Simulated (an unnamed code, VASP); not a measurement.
**Two plane-wave programs on ZnO**

```xyz
4
Lattice="3.1970 0.0000 0.0000 -1.5985 2.7687 0.0000 0.0000 0.0000 5.3758" Properties=species:S:1:pos:R:3 pbc="T T T"
Zn    0.0000    1.8458    0.0000
Zn    1.5985    0.9229    2.6879
O     0.0000    1.8458    2.0541
O     1.5985    0.9229    4.7420
```

Alike in both runs: task single point; functional PBE; k mesh 12 × 12 × 6; occupations gaussian, width 0.05 eV; no spin polarisation.

|  | VASP | unnamed code |
| --- | --- | --- |
| version | VASP 6.6.1 | unnamed code |
| potentials or method | VASP PAW PBE potentials, release 64 (Zn, O_h) | scalar-relativistic, plane waves, PAW |
| plane-wave cutoff (eV) | 1340 | 420 |
| valence electrons in the cell | 36 | 36 |

|  | VASP | unnamed code | unnamed code less VASP |
| --- | --- | --- | --- |
| gap on the k mesh at the Fermi level (eV) | 0.72 | 0.73 | +0.013 |
| least direct gap on the mesh (eV) | 0.72 | 0.73 | +0.013 |
| pressure (GPa) | 6.5 | 5.6 | -0.90 |
| traceless stress, the component that is largest in VASP (GPa) | -6.98 | -6.69 | +0.295 |
| rms of the force components (eV/Å) | 0.244 | 0.227 | -0.0171 |

Atom by atom the forces differ by 0.017 eV/Å (rms over components). With one functional, cell and mesh, what is left measures potentials, basis and numerics.

Cost of the runs:

- unnamed code: 6.9 s of wall time on 1 thread of an AMD EPYC 7R43 (Zen 3), started by `dft run input.yaml --threads 1 --pin off --max-ram 2560MiB --backend cpu --events-out ev --progress --plain --runs-dir out`.

Each run was timed once on a shared host, so it is rough. A run may also have computed things that aren't shown. The unnamed code was a development build. These times show the scale of the cost.
